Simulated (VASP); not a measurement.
Wanted: the native input for a VASP 6.6.1 run.

```
Task                   : single point
Functional             : PBE
Dispersion             : D3(BJ)
Potentials or basis    : VASP PAW PBE potentials, release 64 (S, Sn_d, Zr_sv)
Cutoff                 : 400 eV
k mesh                 : 12 × 12 × 1
Occupations            : gaussian, width 0.04 eV
Spin                   : no spin polarisation
Dipole correction      : yes
Further INCAR settings : ALGO = Normal; EDIFF = 1e-06; NBANDS = 34; NELMDL = -8
```

The structure of ZrSnS4 (an interface model) lies in POSCAR:

```
ZrSnS4
1.0
    3.6564268832      0.0000000000      0.0000000000
   -1.8282134416      3.1665585679      0.0000000000
    0.0000000000      0.0000000000     24.0600000000
S Sn Zr
4 1 1
Direct
    0.3333333333      0.6666666667      0.3162454332
    0.6666666667      0.3333333333      0.4397043417
    0.0000000000      0.0000000000      0.5628872937
    0.3333333333      0.6666666667      0.6836610884
    0.0000000000      0.0000000000      0.3779975824
    0.6666666667      0.3333333333      0.6232449090
```

These files were run (other wordings do the same):

INCAR

```
SYSTEM = ZrSnS4
PREC = Accurate ; ENCUT = 400
EDIFF = 1E-6 ; ISMEAR = 0
SIGMA = 0.04 ; LREAL = .False.
LASPH = .True. ; NELM = 120
ALGO = Normal ; ISIF = 2
LWAVE = .False. ; LCHARG = .False.
LDIPOL = .True. ; IDIPOL = 3
DIPOL = 0.5 0.5 0.501 ; GGA = PE
IVDW = 12 ; NBANDS = 34
GGA_COMPAT = .False. ; NELMDL = -8
```

KPOINTS

```
Automatic mesh
0
Gamma
  12 12 1
  0 0 0
```

Potentials or basis: VASP PAW PBE potentials, release 64 (S, Sn_d, Zr_sv).

The run is started by

```console
$ cat potpaw_PBE.64/S/POTCAR potpaw_PBE.64/Sn_d/POTCAR potpaw_PBE.64/Zr_sv/POTCAR > POTCAR
$ mpirun -np 1 vasp_std > vasp.out
```

It gave:

```yaml
Largest_force: 0.009 eV/Å
Band_gap_on_the_k_mesh: 1.06 eV (least direct gap 1.59 eV)
Dispersion_energy_per_atom: -0.285 eV
```

Caveat: spin-orbit coupling is left out, which moves the levels of the heavy elements.

Run time: 2.6 min on 1 thread of Intel(R) Xeon(R) Platinum 8375C CPU @ 2.90GHz (Ice Lake), on a shared host, peak memory 0.36 GiB.
